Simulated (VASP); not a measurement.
# NaH (Fm-3m) in VASP: a series of runs

NaH is run at these levels: revPBE, PBE; tasks: single point, relaxation of cell and atoms.

Everything below comes from runs of VASP 6.6.1. Logs are shortened: lines on timing, memory, paths and dates and some standing lists are left out, and cuts for length are marked.

## 1. The cell of the first run

It takes space group Fm-3m (No. 225, cubic). Conventional cell: a = 4.781 Å, b = 4.781 Å, c = 4.781 Å, α = 90.00°, β = 90.00°, γ = 90.00°. Na (site symmetry m-3m) has 6 H at 2.39 Å within 3.2 Å. H (site symmetry m-3m) has 6 Na at 2.39 Å within 3.2 Å.

## 2. Single point, revPBE

INCAR

```
PREC = Accurate
ENCUT = 500
EDIFF = 1E-6
ISMEAR = 0
SIGMA = 0.02
LREAL = F
LASPH = T
NELM = 120
ALGO = Normal
ISIF = 2
LWAVE = F
LCHARG = F
GGA = RE
NBANDS = 11
GGA_COMPAT = F
```

KPOINTS

```
Automatic mesh
0
Gamma
  8 8 8
```

POSCAR

```
NaH
1.0
    0.0000000000      2.3907052413      2.3907052413
    2.3907052413      0.0000000000      2.3907052413
    2.3907052413      2.3907052413      0.0000000000
Na H
1 1
Direct
    0.0000000000      0.0000000000      0.0000000000
    0.5000000000      0.5000000000      0.5000000000
```

Potentials or basis: VASP PAW PBE potentials, release 64 (Na_pv, H).

Run with:

```sh
$ cat potpaw_PBE.64/Na_pv/POTCAR potpaw_PBE.64/H/POTCAR > POTCAR
$ mpirun -np 1 vasp_std > vasp.out
```

OUTCAR:

```text
PREC = Accurate
   ENCUT = 500
   EDIFF = 1E-6
   ISMEAR = 0
   LREAL = F
   LASPH = T
   NELM = 120
   ISIF = 2
   GGA = RE

 ion  position               nearest neighbor table
   1  0.000  0.000  0.000-
   2  0.500  0.500  0.500-

  LATTYP: Found a face centered cubic cell.
 ALAT       =     4.7814104826

  Lattice vectors:

 A1 = (   0.0000000000,   2.3907052413,   2.3907052413)
 A2 = (   2.3907052413,   0.0000000000,   2.3907052413)
 A3 = (   2.3907052413,   2.3907052413,   0.0000000000)

Analysis of symmetry for initial positions (statically):
=====================================================================
 Subroutine PRICEL returns:
 Original cell was already a primitive cell.

 Routine SETGRP: Setting up the symmetry group for a
 face centered cubic supercell.

 Subroutine GETGRP returns: Found 48 space group operations
 (whereof 48 operations were pure point group operations)
 out of a pool of 48 trial point group operations.

The static configuration has the point symmetry O_h .

Analysis of symmetry for dynamics (positions and initial velocities):
=====================================================================
 Subroutine PRICEL returns:
 Original cell was already a primitive cell.

 Routine SETGRP: Setting up the symmetry group for a
 face centered cubic supercell.

 Subroutine GETGRP returns: Found 48 space group operations
 (whereof 48 operations were pure point group operations)
 out of a pool of 48 trial point group operations.

The dynamic configuration has the point symmetry O_h .

 Subroutine INISYM returns: Found 48 space group operations
 (whereof 48 operations are pure point group operations),
 and found     1 'primitive' translations

----------------------------------------------------------------------------------------

                                     Primitive cell

  volume of cell :      27.3280

  direct lattice vectors                    reciprocal lattice vectors
     0.000000000  2.390705241  2.390705241    -0.209143307  0.209143307  0.209143307
     2.390705241  0.000000000  2.390705241     0.209143307 -0.209143307  0.209143307
     2.390705241  2.390705241  0.000000000     0.209143307  0.209143307 -0.209143307

  length of vectors
     3.380967776  3.380967776  3.380967776     0.362246834  0.362246834  0.362246834

  position of ions in fractional coordinates (direct lattice)
     0.000000000  0.000000000  0.000000000
     0.500000000  0.500000000  0.500000000

  ion indices of the primitive-cell ions
   primitive index   ion index
                 1           1
                 2           2

----------------------------------------------------------------------------------------

 KPOINTS: Automatic mesh

Automatic generation of k-mesh.
 Grid dimensions read from file:
 generate k-points for:    8    8    8

 Generating k-lattice:

  Cartesian coordinates                     Fractional coordinates (reciprocal lattice)
    -0.026142913  0.026142913  0.026142913     0.125000000  0.000000000  0.000000000
     0.026142913 -0.026142913  0.026142913     0.000000000  0.125000000  0.000000000
     0.026142913  0.026142913 -0.026142913     0.000000000  0.000000000  0.125000000

  Length of vectors
     0.045280854  0.045280854  0.045280854

  Shift w.r.t. Gamma in fractional coordinates (k-lattice)
     0.000000000  0.000000000  0.000000000

 Subroutine IBZKPT returns following result:
 ===========================================

 Found     29 irreducible k-points:

 Following reciprocal coordinates:
            Coordinates               Weight
  0.000000  0.000000  0.000000      1.000000
  0.125000  0.000000  0.000000      8.000000
  0.250000  0.000000  0.000000      8.000000
  0.375000  0.000000  0.000000      8.000000
  0.500000  0.000000  0.000000      4.000000
  0.125000  0.125000  0.000000      6.000000
[... 16 lines left out ...]
  0.500000  0.250000  0.125000     48.000000
 -0.375000  0.250000  0.125000     24.000000
 [... further k-points ...]
   k-points           NKPTS =     29   k-points in BZ     NKDIM =     29   number of bands    NBANDS=     11
   number of dos      NEDOS =    301   number of ions     NIONS =      2
   total plane-waves  NPLWV =  21952
   dimension x,y,z NGX =    28 NGY =   28 NGZ =   28
   dimension x,y,z NGXF=    56 NGYF=   56 NGZF=   56
   ions per type =               1   1
   NGX,Y,Z   is equivalent  to a cutoff of  13.77, 13.77, 13.77 a.u.
   NGXF,Y,Z  is equivalent  to a cutoff of  27.54, 27.54, 27.54 a.u.
 SYSTEM =  unknown system
   PREC   = accura    normal or accurate (medium, high low for compatibility)
   ISTART =      0    job   : 0-new  1-cont  2-samecut
   ICHARG =      2    charge: 1-file 2-atom 10-const
   ISPIN  =      1    spin polarized calculation?
   LNONCOLLINEAR =      F non collinear calculations
   LSORBIT =      F    spin-orbit coupling
   LASPH  =      T    aspherical Exc in radial PAW
   ENCUT  =  500.0 eV  36.75 Ry    6.06 a.u.   6.16  6.16  6.16*2*pi/ulx,y,z
   NELM   =    120;   NELMIN=  2; NELMDL= -5     # of ELM steps
   EDIFF  = 0.1E-05   stopping-criterion for ELM
   LREAL  =      F    real-space projection
   EDIFFG = 0.1E-04   stopping-criterion for IOM
   NSW    =      0    number of steps for IOM
   IBRION =     -1    ionic relax: 0-MD 1-quasi-New 2-CG
   NFREE  =      0    steps in history (QN), initial steepest desc. (CG)
   ISIF   =      2    stress and relaxation
   ISYM   =      2    0-nonsym 1-usesym 2-fastsym
   POTIM  = 0.5000    time-step for ionic-motion
   TEBEG  =    0.0;   TEEND  =   0.0 temperature during run
   PSTRESS=    0.0 pullay stress
   NELECT =       8.0000    total number of electrons
   NUPDOWN=      -1.0000    fix difference up-down
   EMIN   =  10.00;   EMAX   =-10.00  energy-range for DOS
   EFERMI =   0.00;   METHOD = LEGACY
   ISMEAR =     0;   SIGMA  =   0.02  broadening in eV -4-tet -1-fermi 0-gaus
   EFERMI_NEDOS =   21; number of points for ismear=-14 and -15
   IALGO  =     38    algorithm
   IMIX   =      4    mixing-type and parameters
     AMIX     =   0.40;   BMIX     =  1.00
     AMIX_MAG =   1.60;   BMIX_MAG =  1.00
  volume/ion in A,a.u.               =      13.66        92.21
  Fermi-wavevector in a.u.,A,eV,Ry     =   1.087015  2.054160 16.076660  1.181601
  Thomas-Fermi vector in A             =   2.223165
   LORBIT       =      0    0 simple, 1 ext, 2 COOP (PROOUT), +10 PAW based schemes
   GGA     = RE    functional components
   LHFCALC =     F    Hartree Fock is set to
   AEXX    =    0.0000 exact exchange contribution
   IVDW    =     0    specifies the selected vdW correction
   LEPSILON=     F    determine dielectric tensor
   LRPA    =     F    only Hartree local field effects (RPA)
 non-spin polarized calculation
 Gauss-broadening in eV      SIGMA  =   0.02
  energy-cutoff  :      500.00
  volume of cell :       27.33
 maximum number of plane-waves:       702
 NGX is ok and might be reduce to    28

 number of electron       7.9999992 magnetization

 Free energy of the ion-electron system (eV)
  ---------------------------------------------------
  ext. energy  EPLUGINS =         0.00000000
  ---------------------------------------------------
  free energy    TOTEN  =        -4.97141410 eV

  energy without entropy =       -4.97141410  energy(sigma->0) =       -4.97141410

 E-fermi :  -0.7777     XC(G=0):  -7.6374

 val. band max:       -0.9296791858   @ k =  -0.2500   0.5000   0.2500
 cond. band min:       3.0651216282   @ k =   0.5000   0.0000   0.0000
 fundamental gap:      3.9948008140
 Fermi energy:        -0.7777030890

 k-point     1 :       0.0000    0.0000    0.0000
  band No.  band energies     occupation
      1     -22.9690      2.00000
      2     -22.9690      2.00000
      3     -22.9690      2.00000
      4      -4.5547      2.00000
      5       9.8587      0.00000
      6      15.1179      0.00000
      7      15.1179      0.00000
      8      15.1179      0.00000
      9      15.9501      0.00000
     10      15.9501      0.00000
     11      15.9501      0.00000

 k-point     2 :       0.1250    0.0000    0.0000
  band No.  band energies     occupation
      1     -22.9841      2.00000
      2     -22.9708      2.00000
      3     -22.9708      2.00000
      4      -4.2822      2.00000
      5       8.9422      0.00000
      6      12.4489      0.00000
      7      14.2687      0.00000
      8      14.2687      0.00000
      9      16.9540      0.00000
     10      16.9540      0.00000
     11      17.1230      0.00000

 k-point     3 :       0.2500    0.0000    0.0000
  band No.  band energies     occupation
      1     -23.0204      2.00000
      2     -22.9750      2.00000
      3     -22.9750      2.00000
      4      -3.5102      2.00000
      5       6.5689      0.00000
      6      10.9628      0.00000
      7      13.4432      0.00000
      8      13.4432      0.00000
      9      17.0116      0.00000
     10      17.0116      0.00000
     11      18.4216      0.00000

 k-point     4 :       0.3750    0.0000    0.0000
  band No.  band energies     occupation
      1     -23.0561      2.00000
      2     -22.9793      2.00000
      3     -22.9793      2.00000
      4      -2.4357      2.00000
      5       4.1863      0.00000
      6      10.3700      0.00000
      7      12.9442      0.00000
      8      12.9442      0.00000
      9      16.3029      0.00000
     10      16.3029      0.00000
     11      18.7627      0.00000
[... 239 lines left out ...]
 k-point    22 :       0.3750    0.2500    0.1250
  band No.  band energies     occupation
      1     -23.0285      2.00000
      2     -22.9927      2.00000
      3     -22.9808      2.00000
      4      -2.8909      2.00000
      5       6.1919      0.00000
      6       8.6078      0.00000
      7      11.7045      0.00000
      8      14.6010      0.00000
      9      15.0054      0.00000
     10      17.6230      0.00000
     11      20.3334      0.00000

 k-point    23 :       0.5000    0.2500    0.1250
  band No.  band energies     occupation
      1     -23.0472      2.00000
      2     -23.0031      2.00000
      3     -22.9862      2.00000
      4      -1.9471      2.00000
      5       4.7046      0.00000
      6       7.4256      0.00000
      7      10.8312      0.00000
      8      14.5426      0.00000
      9      15.8349      0.00000
     10      17.9077      0.00000
     11      20.0962      0.00000

 k-point    24 :      -0.3750    0.2500    0.1250
  band No.  band energies     occupation
      1     -23.0552      2.00000
      2     -23.0063      2.00000
      3     -22.9893      2.00000
      4      -1.4060      2.00000
      5       3.8606      0.00000
      6       7.1569      0.00000
      7      10.4741      0.00000
      8      14.4775      0.00000
      9      15.7057      0.00000
     10      19.0151      0.00000
     11      21.1237      0.00000

 [... further k-points ...]

------------------------ aborting loop because EDIFF is reached ----------------------------------------

  FORCE on cell =-STRESS in cart. coord.  units (eV):
  Direction    XX          YY          ZZ          XY          YZ          ZX
  --------------------------------------------------------------------------------------
  -------------------------------------------------------------------------------------
  Total        0.3373933      0.3373933      0.3373933     -0.0000000     -0.0000000      0.0000000
  in kB       19.7805744     19.7805744     19.7805744     -0.0000000     -0.0000000      0.0000000
  external PRESSURE =      19.7805744 kB  Pullay stress =       0.0000000 kB

 VOLUME and BASIS-vectors are now :
 -----------------------------------------------------------------------------
  energy-cutoff  :      500.00
  volume of cell :       27.33
      direct lattice vectors                 reciprocal lattice vectors
     0.000000000  2.390705241  2.390705241    -0.209143307  0.209143307  0.209143307
     2.390705241  0.000000000  2.390705241     0.209143307 -0.209143307  0.209143307
     2.390705241  2.390705241  0.000000000     0.209143307  0.209143307 -0.209143307

 POSITION                                       TOTAL-FORCE (eV/Angst)
 -----------------------------------------------------------------------------------
      0.00000      0.00000      0.00000        -0.000000      0.000000     -0.000000
      2.39071      2.39071      2.39071         0.000000     -0.000000      0.000000
 -----------------------------------------------------------------------------------
    total drift:                               -0.000000      0.000000      0.000000

  FREE ENERGIE OF THE ION-ELECTRON SYSTEM (eV)
  ---------------------------------------------------
  free  energy   TOTEN  =        -4.9714140968 eV

  energy  without entropy=       -4.9714140968  energy(sigma->0) =       -4.97141410
```

Run time: 7.4 s. Hardware: 1 thread of AMD EPYC 7R13 (Zen 3), shared host; peak memory 0.12 GiB.

Results:

* Free energy: -4.9714 eV
* Pressure: 2.0 GPa
* Band gap on the k mesh: 3.99 eV (least direct gap 4.84 eV)

Levels at points of the mesh, in eV from the valence-band top:
```
           k point  band 1  band 2  band 3  band 4  band 5  band 6  band 7  band 8
(0.00, 0.00, 0.00)  -22.04  -22.04  -22.04   -3.63   10.79   16.05   16.05   16.05
(0.50, 0.00, 0.00)  -22.14  -22.05  -22.05   -0.85    3.99   11.13   13.71   13.71
(0.50, 0.50, 0.00)  -22.13  -22.07  -22.07   -0.18    4.86   10.33   11.03   11.03
```

Caveat: the PAW data sets were made with another functional, which shifts forces and pressure a little. A k mesh can miss the band edges.

## 3. Single point, PBE

This run uses another cell than the first one, of 14.10 Å³/atom.

INCAR

```
SYSTEM = NaH
PREC     = Accurate       ! precision mode
ENCUT    = 500            ! plane-wave cutoff, eV
EDIFF    = 1E-6           ! SCF threshold, eV
ISMEAR   = 0              ! smearing method
SIGMA    = 0.01           ! smearing width, eV
LREAL    = .FALSE.        ! projectors in reciprocal space
LASPH    = .TRUE.         ! aspherical terms in the spheres
NELM     = 120            ! most SCF steps
ALGO     = Normal         ! electronic algorithm
ISIF     = 2              ! what is computed and relaxed
LWAVE    = .FALSE.        ! write WAVECAR
LCHARG   = .TRUE.         ! write CHGCAR
GGA      = PE             ! functional
LELF     = .TRUE.         ! ELF
LVHAR    = .TRUE.       
NBANDS   = 11             ! bands
GGA_COMPAT= .FALSE.
```

KPOINTS

```
Automatic mesh
0
G
  8 8 8
  0 0 0
```

POSCAR

```
NaH
1.0
    0.0000000000      2.4158416219      2.4158416219
    2.4158416219      0.0000000000      2.4158416219
    2.4158416219      2.4158416219      0.0000000000
Na H
1 1
Direct
    0.0000000000      0.0000000000      0.0000000000
    0.5000000000      0.5000000000      0.5000000000
```

Potentials or basis: VASP PAW PBE potentials, release 64 (Na_pv, H).

Run with:

```sh
$ cat potpaw_PBE.64/Na_pv/POTCAR potpaw_PBE.64/H/POTCAR > POTCAR
$ mpirun -np 1 vasp_std > vasp.out
```

Wall time 7.8 s (1 thread of AMD EPYC 7R13 (Zen 3), shared host); peak memory 0.12 GiB.

Results (log left out):

| Quantity | Value |
| --- | --- |
| Free energy | -5.0874 eV |
| Pressure | -0.1 GPa |
| Band gap on the k mesh | 3.76 eV (least direct gap 4.62 eV) |

Levels at points of the mesh, in eV from the valence-band top:
| k point | band 1 | band 2 | band 3 | band 4 | band 5 | band 6 | band 7 | band 8 | band 9 |
| --- | --- | --- | --- | --- | --- | --- | --- | --- | --- |
| (0.00, 0.00, 0.00) | -22.10 | -22.10 | -22.10 | -3.62 | 10.42 | 15.61 | 15.61 | 15.61 | 16.47 |
| (0.50, 0.00, 0.00) | -22.19 | -22.11 | -22.11 | -0.86 | 3.76 | 10.79 | 13.39 | 13.39 | 16.38 |
| (0.50, 0.50, 0.00) | -22.18 | -22.13 | -22.13 | -0.18 | 4.64 | 10.03 | 10.68 | 10.68 | 11.77 |

A k mesh can miss the band edges.

## 4. Single point, PBE

This run uses another cell than the first one, of 14.93 Å³/atom.

INCAR

```
SYSTEM = NaH
ALGO = Normal
EDIFF = 1E-6
ENCUT = 500
GGA = PE
GGA_COMPAT = .FALSE.
ISIF = 2
ISMEAR = 0
LASPH = .TRUE.
LCHARG = .FALSE.
LREAL = .FALSE.
LWAVE = .FALSE.
NBANDS = 11
NELM = 120
PREC = Accurate
SIGMA = 0.02
```

KPOINTS

```
k-points
0
G
  8 8 8
  0 0 0
```

POSCAR

```
NaH
1.0
    0.0000000000      2.4624688420      2.4624688420
    2.4624688420      0.0000000000      2.4624688420
    2.4624688420      2.4624688420      0.0000000000
Na H
1 1
Direct
    0.0000000000      0.0000000000      0.0000000000
    0.5000000000      0.5000000000      0.5000000000
```

Run with:

```sh
$ cat potpaw_PBE.64/Na_pv/POTCAR potpaw_PBE.64/H/POTCAR > POTCAR
$ mpirun -np 1 vasp_std > vasp.out
```

It took 7.6 s on 1 thread of AMD EPYC 7R13 (Zen 3), shared host; peak memory 0.12 GiB.

It converged, with:

```
Free energy            : -5.0813 eV
Pressure               : -1.3 GPa
Band gap on the k mesh : 3.67 eV (least direct gap 4.49 eV)
```

Levels at points of the mesh, in eV from the valence-band top:
```tsv
k point	band 1	band 2	band 3	band 4	band 5	band 6	band 7	band 8
(0.00, 0.00, 0.00)	-22.21	-22.21	-22.21	-3.46	9.93	15.18	15.18	15.18
(0.50, 0.00, 0.00)	-22.28	-22.21	-22.21	-0.83	3.67	10.40	13.04	13.04
(0.50, 0.50, 0.00)	-22.27	-22.23	-22.23	-0.16	4.53	9.82	10.33	10.33
```

## 5. Relaxation of cell and atoms, PBE

This run uses another cell than the first one, of 14.09 Å³/atom.

INCAR

```
SYSTEM = NaH
PREC = Accurate
ENCUT = 500
EDIFF = 1E-7
ISMEAR = 0
SIGMA = 0.01
LREAL = .FALSE.
LASPH = .TRUE.
NELM = 120
ALGO = Normal
ISIF = 3
LWAVE = .FALSE.
LCHARG = .FALSE.
GGA = PE
IBRION = 2
NSW = 80
EDIFFG = -0.001
GGA_COMPAT = .FALSE.
NELMIN = 4
```

KPOINTS

```
regular mesh
0
G
  8 8 8
  0 0 0
```

POSCAR

```
NaH
1.0
    0.0000000000      2.4151018777      2.4151018777
    2.4151018777      0.0000000000      2.4151018777
    2.4151018777      2.4151018777      0.0000000000
Na H
1 1
Direct
    0.0000000000      0.0000000000      0.0000000000
    0.5000000000      0.5000000000      0.5000000000
```

Run with:

```sh
$ cat potpaw_PBE.64/Na_pv/POTCAR potpaw_PBE.64/H/POTCAR > POTCAR
$ mpirun -np 1 vasp_std > vasp.out
```

Wall time 11 s (1 thread of AMD EPYC 7R13 (Zen 3), shared host); peak memory 0.11 GiB.

The run converged. Its results:

| Quantity | Value |
| --- | --- |
| Free energy | -5.0874 eV |
| Relaxed volume | 14.07 Å³/atom |
| Relaxed cell | a = 3.414 Å, b = 3.414 Å, c = 3.414 Å, α = 60.00°, β = 60.00°, γ = 60.00° |
| Space group after relaxing (to 0.1 Å) | Fm-3m (No. 225) |
| Energy gained by relaxing | 0.0 meV/atom |
| Ionic steps | 3 |
| Pressure after relaxing | 0.0 GPa |
| Band gap on the k mesh | 3.76 eV (least direct gap 4.62 eV) |

Final structure:
```cif
data_structure
_symmetry_space_group_name_H-M 'P 1'
_symmetry_Int_Tables_number 1
_cell_length_a 3.4139
_cell_length_b 3.4139
_cell_length_c 3.4139
_cell_angle_alpha 60.000
_cell_angle_beta 60.000
_cell_angle_gamma 60.000
_cell_volume 28.13
loop_
_atom_site_label
_atom_site_type_symbol
_atom_site_fract_x
_atom_site_fract_y
_atom_site_fract_z
_atom_site_occupancy
Na1 Na 0.00000 0.00000 0.00000 1
H1 H 0.50000 0.50000 0.50000 1
```

Levels at points of the mesh, in eV from the valence-band top:
```csv
k point,band 1,band 2,band 3,band 4,band 5,band 6,band 7,band 8
"(0.00, 0.00, 0.00)",-22.10,-22.10,-22.10,-3.63,10.44,15.62,15.62,15.62
"(0.50, 0.00, 0.00)",-22.19,-22.11,-22.11,-0.86,3.76,10.80,13.40,13.40
"(0.50, 0.50, 0.00)",-22.18,-22.13,-22.13,-0.18,4.64,10.04,10.69,10.69
```

A k mesh can miss the band edges.

## 6. The runs side by side

| task | level | cell | smearing | gap on the mesh (eV) | pressure (GPa) |
| --- | --- | --- | --- | --- | --- |
| single point | revPBE | a = 3.381 Å, angles 60.0°, 2 atoms | gaussian 0.02 eV | 3.99 | 2.0 |
| single point | PBE | a = 3.417 Å, angles 60.0°, 2 atoms | gaussian 0.01 eV | 3.76 | -0.1 |
| single point | PBE | a = 3.482 Å, angles 60.0°, 2 atoms | gaussian 0.02 eV | 3.67 | -1.3 |
| relaxation of cell and atoms | PBE | relaxed from a = 3.415 Å, angles 60.0°, 2 atoms | gaussian 0.01 eV | 3.76 | 0.0 |

Alike in all rows: potentials or basis VASP PAW PBE potentials, release 64 (Na_pv, H); no spin polarisation; k mesh 8 × 8 × 8; cutoff (eV) 500.

Caveats: the PAW data sets were made with another functional, which shifts forces and pressure a little (at least some runs).

Total energies depend on the potentials used, so only differences within one code and one set of settings carry meaning.
